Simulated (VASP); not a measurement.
# CoO (I4/mmm) in VASP: further runs

The runs below take CoO through single point, with PBEsol, PBE.

All numbers are computed with VASP 6.6.1; they aren't measurements. Logs are shortened: lines on timing, memory, paths and dates and some standing lists are left out, and cuts for length are marked.

## 1. The cell of the first run

It takes space group I4/mmm (No. 139, tetragonal). The conventional cell has a = 3.016 Å, b = 3.016 Å, c = 4.214 Å, α = 90.00°, β = 90.00°, γ = 90.00°. Co (site symmetry 4/mmm) has 6 O at 2.11 to 2.13 Å within 2.8 Å. Within 2.8 Å of O (site symmetry 4/mmm) lie 6 Co at 2.11 to 2.13 Å.

## 2. Single point, PBEsol, collinear spin, ferromagnetic start

Input file INCAR:

```
SYSTEM = CoO
PREC = Accurate
ENCUT = 700
EDIFF = 1E-6
ISMEAR = -1
SIGMA = 0.05
LREAL = .FALSE.
LASPH = .TRUE.
NELM = 200
ALGO = Normal
ISIF = 2
LWAVE = .FALSE.
LCHARG = .FALSE.
ISPIN = 2
MAGMOM = 1.5 0
LORBIT = 11
NUPDOWN = 1.5
LMAXMIX = 4
GGA = PS
NBANDS = 22
GGA_COMPAT = .FALSE.
```

Input file KPOINTS:

```
regular mesh
0
G
  10 10 10
  0 0 0
```

Input file POSCAR:

```
CoO
1.0
   -1.5080000000      1.5080000000      2.1072475377
    1.5080000000     -1.5080000000      2.1072475377
    1.5080000000      1.5080000000     -2.1072475377
Co O
1 1
Direct
    0.0000000000      0.0000000000      0.0000000000
    0.5000000000      0.5000000000      0.0000000000
```

Potentials or basis: VASP PAW PBE potentials, release 64 (Co_sv, O).

On the command line:

```sh
> cat potpaw_PBE.64/Co_sv/POTCAR potpaw_PBE.64/O/POTCAR > POTCAR
> mpirun -np 1 vasp_std > vasp.out
```

OUTCAR:

```text
SYSTEM = CoO
   PREC = Accurate
   ENCUT = 700
   EDIFF = 1E-6
   ISMEAR = -1
   LREAL = .FALSE.
   LASPH = .TRUE.
   NELM = 200
   ISIF = 2
   ISPIN = 2
   LORBIT = 11
   NUPDOWN = 1.5
   GGA = PS

 ion  position               nearest neighbor table
   1  0.000  0.000  0.000-   2 2.11   2 2.11   2 2.13   2 2.13   2 2.13   2 2.13
   2  0.500  0.500  0.000-   1 2.11   1 2.11   1 2.13   1 2.13   1 2.13   1 2.13

  LATTYP: Found a body centered tetragonal cell.
 ALAT       =     3.0160000000
 C/A-ratio  =     1.3973790038

  Lattice vectors:

 A1 = (  -1.5080000000,   1.5080000000,   2.1072475377)
 A2 = (   1.5080000000,  -1.5080000000,   2.1072475377)
 A3 = (   1.5080000000,   1.5080000000,  -2.1072475377)

Analysis of symmetry for initial positions (statically):
=====================================================================
 Subroutine PRICEL returns:
 Original cell was already a primitive cell.

 Routine SETGRP: Setting up the symmetry group for a
 body centered tetragonal supercell.

 Subroutine GETGRP returns: Found 16 space group operations
 (whereof 16 operations were pure point group operations)
 out of a pool of 16 trial point group operations.

The static configuration has the point symmetry D_4h.

Analysis of symmetry for dynamics (positions and initial velocities):
=====================================================================
 Subroutine PRICEL returns:
 Original cell was already a primitive cell.

 Routine SETGRP: Setting up the symmetry group for a
 body centered tetragonal supercell.

 Subroutine GETGRP returns: Found 16 space group operations
 (whereof 16 operations were pure point group operations)
 out of a pool of 16 trial point group operations.

The dynamic configuration has the point symmetry D_4h.

Analysis of structural, dynamic, and magnetic symmetry:
=====================================================================
 Subroutine PRICEL returns:
 Original cell was already a primitive cell.

 Routine SETGRP: Setting up the symmetry group for a
 body centered tetragonal supercell.

 Subroutine GETGRP returns: Found 16 space group operations
 (whereof 16 operations were pure point group operations)
 out of a pool of 16 trial point group operations.

The overall configuration has the point symmetry D_4h.

 Subroutine INISYM returns: Found 16 space group operations
 (whereof 16 operations are pure point group operations),
 and found     1 'primitive' translations

----------------------------------------------------------------------------------------

                                     Primitive cell

[... 107 lines left out ...]
   IALGO  =     38    algorithm
   IMIX   =      4    mixing-type and parameters
     AMIX     =   0.40;   BMIX     =  1.00
     AMIX_MAG =   1.60;   BMIX_MAG =  1.00
  volume/ion in A,a.u.               =       9.58        64.68
  Fermi-wavevector in a.u.,A,eV,Ry     =   1.739635  3.287433 41.175699  3.026328
  Thomas-Fermi vector in A             =   2.812438
   LORBIT       =     11    0 simple, 1 ext, 2 COOP (PROOUT), +10 PAW based schemes
   GGA     = PS    functional components
   LHFCALC =     F    Hartree Fock is set to
   AEXX    =    0.0000 exact exchange contribution
   IVDW    =     0    specifies the selected vdW correction
   LEPSILON=     F    determine dielectric tensor
   LRPA    =     F    only Hartree local field effects (RPA)
 spin polarized calculation
  energy-cutoff  :      700.00
  volume of cell :       19.17
 maximum number of plane-waves:       845
 NGX is ok and might be reduce to    28

 number of electron      23.0000007 magnetization       1.5000001

 Free energy of the ion-electron system (eV)
  ---------------------------------------------------
  ext. energy  EPLUGINS =         0.00000000
  ---------------------------------------------------
  free energy    TOTEN  =       -13.81988893 eV

  energy without entropy =      -13.78028667  energy(sigma->0) =      -13.80008780

 E-fermi :   8.9353     XC(G=0): -13.0083

 val. band max:        8.9351526923   @ k =   0.3000   0.3000   0.1000
 cond. band min:       8.4879801703   @ k =  -0.4000  -0.4000   0.1000
 fundamental gap:     -0.4471725220
 Fermi energy:         8.4857784074

 spin component 1

 k-point     1 :       0.0000    0.0000    0.0000
  band No.  band energies     occupation
      1     -86.5999      1.00000
      2     -50.0311      1.00000
      3     -50.0002      1.00000
      4     -50.0001      1.00000
      5     -11.5818      1.00000
      6       5.3938      1.00000
[... 589 lines left out ...]
     21      37.5319      0.00000
     22      39.0957      0.00000

 [... further k-points ...]

 spin component 2

 k-point     1 :       0.0000    0.0000    0.0000
  band No.  band energies     occupation
      1     -84.9037      1.00000
      2     -48.3793      1.00000
      3     -48.3372      1.00000
      4     -48.3371      1.00000
      5     -11.4912      1.00000
      6       5.4723      1.00000
[... 589 lines left out ...]
     21      37.8761      0.00000
     22      39.5301      0.00000

 [... further k-points ...]
[... 5 lines left out ...]
  --------------------------------------------------------------------------------------
  -------------------------------------------------------------------------------------
  Total       -2.6536472     -2.6536472     -2.6024317      0.0000000      0.0000000      0.0000000
  in kB     -221.8071489   -221.8071489   -217.5262589      0.0000000      0.0000000      0.0000000
  external PRESSURE =    -220.3801856 kB  Pullay stress =       0.0000000 kB

 VOLUME and BASIS-vectors are now :
 -----------------------------------------------------------------------------
  energy-cutoff  :      700.00
  volume of cell :       19.17
      direct lattice vectors                 reciprocal lattice vectors
    -1.508000000  1.508000000  2.107247538     0.000000000  0.331564987  0.237276348
     1.508000000 -1.508000000  2.107247538     0.331564987  0.000000000  0.237276348
     1.508000000  1.508000000 -2.107247538     0.331564987  0.331564987  0.000000000

 POSITION                                       TOTAL-FORCE (eV/Angst)
 -----------------------------------------------------------------------------------
      0.00000      0.00000      0.00000        -0.000000      0.000000      0.000000
      0.00000      0.00000      2.10725         0.000000     -0.000000      0.000000
 -----------------------------------------------------------------------------------
    total drift:                                0.000000     -0.000000     -0.000000

  FREE ENERGIE OF THE ION-ELECTRON SYSTEM (eV)
  ---------------------------------------------------
  free  energy   TOTEN  =       -13.8198889344 eV

  energy  without entropy=      -13.7802866667  energy(sigma->0) =      -13.80008780

 total charge

# of ion       s       p       d       tot
------------------------------------------
    1        2.136   6.053   6.759  14.948
    2        1.551   3.357   0.000   4.908
--------------------------------------------------
tot          3.687   9.410   6.759  19.856

 magnetization (x)

# of ion       s       p       d       tot
------------------------------------------
    1        0.011   0.006   1.393   1.410
    2        0.021   0.009   0.000   0.030
--------------------------------------------------
tot          0.032   0.015   1.393   1.440
```

Run time: 97 s. Hardware: 1 thread of Intel Xeon Platinum 8488C (Sapphire Rapids), shared host; peak memory 0.24 GiB.

What came out:

```
Free energy                                           : -13.8199 eV
Pressure                                              : -22.0 GPa
Net moment                                            : 1.50 μB per cell
Site moments                                          : Co +1.41; O +0.03 μB
Valence electrons inside the program's atomic spheres : Co 14.95; O 4.91
```

Stress tensor (GPa, compression positive):
```
-22.18   0.00   0.00
  0.00 -22.18   0.00
  0.00   0.00 -21.75
```

Caveat: the cell stands under tension; the PAW data sets were made with another functional, which shifts forces and pressure a little; the total moment is fixed, so each spin has its own Fermi level and the state may be an excited one; a cell with one magnetic atom can't hold antiferromagnetic order, which such compounds often take.

## 3. Single point, PBE, collinear spin, ferromagnetic start

Input file INCAR:

```
SYSTEM = CoO
  PREC = Accurate
  ENCUT = 700
  EDIFF = 1E-6
  ISMEAR = -1
  SIGMA = 0.05
  LREAL = .FALSE.
  LASPH = .TRUE.
  NELM = 200
  ALGO = Normal
  ISIF = 2
  LWAVE = .FALSE.
  LCHARG = .FALSE.
  ISPIN = 2
  MAGMOM = 2 0
  LORBIT = 11
  LMAXMIX = 4
  GGA = PE
  NBANDS = 22
  GGA_COMPAT = .FALSE.
```

Input file KPOINTS:

```
Automatic mesh
0
G
  7 7 7
  0 0 0
```

POSCAR is that of step 2.

Potentials or basis: VASP PAW PBE potentials, release 64 (Co_sv, O).

On the command line:

```sh
> cat potpaw_PBE.64/Co_sv/POTCAR potpaw_PBE.64/O/POTCAR > POTCAR
> mpirun -np 1 vasp_std > vasp.out
```

Wall time 71 s (1 thread of AMD EPYC 7R13 (Zen 3), shared host); peak memory 0.16 GiB.

The run converged. Its results:

```yaml
Free_energy: -13.1480 eV
Pressure: -1.3 GPa
Net_moment: 2.88 μB per cell
Site_moments: Co +2.49; O +0.28 μB
Valence_electrons_inside_the_program's_atomic_spheres: Co 14.88; O 4.98
```

Stress tensor (GPa, compression positive):
```
-1.24  0.00  0.00
 0.00 -1.24  0.00
 0.00  0.00 -1.36
```

Levels at points of the mesh, in eV from the Fermi level:
Spin up:
| k point | band 11 | band 12 | band 13 | band 14 | band 15 | band 16 |
| --- | --- | --- | --- | --- | --- | --- |
| (0.00, 0.00, 0.00) | -3.12 | -3.12 | -2.99 | 0.96 | 16.78 | 18.07 |
Spin down:
| k point | band 8 | band 9 | band 10 | band 11 | band 12 | band 13 |
| --- | --- | --- | --- | --- | --- | --- |
| (0.00, 0.00, 0.00) | -2.67 | -1.14 | -1.14 | -1.10 | 0.04 | 0.09 |

Caveat: the k points lie up to 0.37 Å⁻¹ apart; a cell with one magnetic atom can't hold antiferromagnetic order, which such compounds often take; semilocal functionals often make such compounds metallic where correlation or magnetic order opens a gap, which also shifts bond lengths.
